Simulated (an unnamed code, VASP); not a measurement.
**Co in VASP and in the unnamed code**

```xyz
2
Lattice="2.4274 0.0000 0.0000 -1.2137 2.1022 0.0000 0.0000 0.0000 3.9230" Properties=species:S:1:pos:R:3 pbc="T T T"
Co    0.0000    1.4014    0.9808
Co    1.2137    0.7007    2.9423
```

Alike in both runs: task single point; functional LDA; k mesh 15 × 15 × 8; collinear spin.

|  | VASP | unnamed code |
| --- | --- | --- |
| version | VASP 6.6.1 | unnamed code |
| potentials or method | VASP PAW LDA potentials, release 64 (Co) | plane waves (420 eV) with PAW, scalar-relativistic |
| plane-wave cutoff (eV) | 520 | 420 |
| occupations | methfessel-paxton of order 1, width 1 eV | cold, width 1 eV |
| valence electrons in the cell | 18 | 34 |

```csv
,VASP,unnamed code,unnamed code less VASP
pressure (GPa),-8.0,-13.7,-5.62
"traceless stress, the component that is largest in VASP (GPa)",-1.11,-2.58,-1.471
net moment per atom (μB),0.89,0.00,-0.892
size of the moment on the site where the two differ most (μB),0.89,0.00,-0.889
```

The net moments are unlike, so the other rows may belong to different states. The unnamed code warns that its potentials were made for another functional, while VASP's fit it. LDA's correlation is that of Perdew and Zunger in VASP and of Perdew and Wang (1992) in the unnamed code. Site moments also hang on the region over which each program counts them. VASP's potentials hold 18 valence electrons a cell and the unnamed code's 34, so a difference there can come from the potentials and not from the codes. The unnamed code's warnings: seeded moment not kept, stability check not made.

How long it took:

|  | VASP | unnamed code |
| --- | --- | --- |
| wall time | not given | 9.9 s |
| run on | 1 core | 2 threads |
| processor | Intel Xeon 6975P-C (Granite Rapids) | Arm Neoverse V1 |
| launch command | `mpirun -np 1 vasp_std > vasp.out` | `dft run input.yaml --threads 2 --pin off --max-ram 5120MiB --backend cpu --events-out ev --progress --plain --runs-dir out` |

Each run was timed once on a host shared with other jobs, which can slow it. A time includes anything else that the run computed. The unnamed code was a development build.
